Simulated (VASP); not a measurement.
## HgTe: single point with PBEsol

HgTe:

```
CELL_PARAMETERS angstrom
1.26043 3.96135 3.96135
3.96135 1.26043 3.96135
3.96135 3.96135 1.26043
ATOMIC_POSITIONS crystal
Hg 0.00000 0.00000 0.00000
Te 0.75000 0.75000 0.75000
```

This cell differs from its parent crystal: ratio of the length along [111] to the lengths across it x 1.7, volume and fractional coordinates fixed.

```json
{"Program": "VASP 6.6.1", "Task": "single point", "Functional": "PBEsol", "Potentials or basis": "VASP PAW PBE potentials, release 64 (Hg, Te)", "Cutoff": "520 eV", "k mesh": "14 × 14 × 14", "Occupations": "gaussian, width 0.15 eV", "Spin": "no spin polarisation"}
```

```json
{
  "Pressure": "14.1 GPa",
  "Largest force": "2.405 eV/Å",
  "Band gap on the k mesh": "zero (bands 9 and 10 overlap by 1.08 eV)"
}
```

Forces in eV/Å, atoms in the order of the input:
```
Hg  -1.389 -1.389 -1.389
Te   1.389  1.389  1.389
```

Stress tensor (GPa, compression positive):
```
14.05 -5.24 -5.24
-5.24 14.05 -5.24
-5.24 -5.24 14.05
```

Levels at points of the mesh, in eV from the Fermi level:
```csv
k point,band 6,band 7,band 8,band 9,band 10,band 11,band 12,band 13
"(0.00, 0.00, 0.00)",-7.67,-4.19,-0.99,0.71,0.71,4.12,6.23,6.23
"(0.50, 0.00, 0.00)",-7.07,-6.11,-2.52,-1.04,-0.37,3.95,4.85,5.38
"(0.50, 0.50, 0.00)",-7.13,-6.07,-3.03,-1.20,0.13,3.31,4.60,7.45
"(0.50, 0.50, 0.50)",-7.67,-5.51,0.61,0.61,2.07,3.80,6.39,6.39
```

Run time: 7 min on 1 thread of AMD EPYC 9R45 96-Core Processor (Zen 5), with other jobs on the host, peak memory 0.52 GiB.

Caveat: the cell stands under pressure; the PAW data sets were made with another functional, which shifts forces and pressure a little; spin-orbit coupling is left out, which moves the levels of the heavy elements.
